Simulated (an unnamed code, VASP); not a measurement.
**One calculation of MoSeS, two programs**

```
CELL_PARAMETERS angstrom
3.22492 0.00000 0.00000
-1.61246 2.79286 0.00000
0.00000 0.00000 24.52000
ATOMIC_POSITIONS crystal
S 0.00000 0.00000 0.55072
Mo 0.33333 0.66667 0.61201
Se 0.00000 0.00000 0.68085
```

Alike in both runs: task single point; functional PBEsol; dispersion D3(BJ); k mesh 12 × 12 × 1; occupations gaussian, width 0.04 eV; no spin polarisation.

|  | VASP | unnamed code |
| --- | --- | --- |
| version | VASP 6.6.1 | unnamed code |
| potentials or method | VASP PAW PBE potentials, release 64 (S, Mo_sv, Se), cutoff 400 eV | scalar-relativistic, plane waves, PAW |
| valence electrons in the cell | 26 | 36 |

The unnamed code gave:

```
gap on the k mesh at the Fermi level (eV) : 1.54
least direct gap on the mesh (eV)         : 1.61
rms of the force components (eV/Å)        : 0.093
```

Q: Which values does VASP return?

A: gap on the k mesh at the Fermi level (eV): 1.55; least direct gap on the mesh (eV): 1.62; rms of the force components (eV/Å): 0.086.

VASP's potentials were made for PBE, not for PBEsol, and the unnamed code warns of the same on its side. Atom by atom the forces differ by 0.022 eV/Å (rms over components). VASP's potentials hold 26 valence electrons a cell and the unnamed code's 36, so a difference there can come from the potentials and not from the codes.

Time and hardware:

- unnamed code: 9.8 s of wall time on 2 threads of an Intel Xeon Platinum 8259CL (Skylake/Cascade Lake), started by `dft run input.yaml --threads 2 --pin off --max-ram 5120MiB --backend cpu --events-out ev --progress --plain --runs-dir out`.

Each run was timed once on a host shared with other jobs, which can slow it. A time includes anything else that the run computed. The unnamed code was a development build.
